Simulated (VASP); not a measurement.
Ge4S: single point with PBE

Ge4S:

```xyz
5
Lattice="4.9514 0.0000 0.0000 0.0000 4.9514 0.0000 0.0000 0.0000 4.9514" Properties=species:S:1:pos:R:3 pbc="T T T"
Ge    0.0000    2.4757    2.4757
Ge    2.4757    0.0000    2.4757
Ge    2.4757    2.4757    0.0000
Ge    0.0000    0.0000    0.0000
S     2.4757    2.4757    2.4757
```

```
Program                : VASP 6.6.1
Task                   : single point
Functional             : PBE
Potentials or basis    : VASP PAW PBE potentials, release 64 (Ge_d, S)
Cutoff                 : 500 eV
k mesh                 : 4 × 4 × 4
Occupations            : gaussian, width 0.2 eV
Spin                   : no spin polarisation
Dipole correction      : no
Further INCAR settings : ALGO = Normal; EDIFF = 1e-06; NBANDS = 39
```

The pressure is 0.0 GPa and the band gap on the k mesh is zero (bands 31 and 32 overlap by 0.35 eV).

Levels at points of the mesh, in eV from the Fermi level:
| k point | band 28 | band 29 | band 30 | band 31 | band 32 | band 33 | band 34 | band 35 |
| --- | --- | --- | --- | --- | --- | --- | --- | --- |
| (0.00, 0.00, 0.00) | -4.83 | -0.65 | -0.65 | -0.65 | 1.60 | 1.60 | 1.60 | 4.46 |
| (0.50, 0.00, 0.00) | -1.26 | -1.26 | -0.54 | 0.22 | 0.82 | 1.27 | 1.27 | 1.65 |
| (0.50, 0.50, 0.00) | -1.29 | -1.29 | -0.35 | -0.35 | -0.13 | -0.13 | 0.46 | 1.56 |
| (0.50, 0.50, 0.50) | -3.45 | -0.32 | -0.32 | -0.32 | 1.64 | 1.64 | 2.45 | 3.75 |

It took 45 s on 1 thread of Intel(R) Xeon(R) Processor (Emerald Rapids) (shared host), peak memory 0.21 GiB.
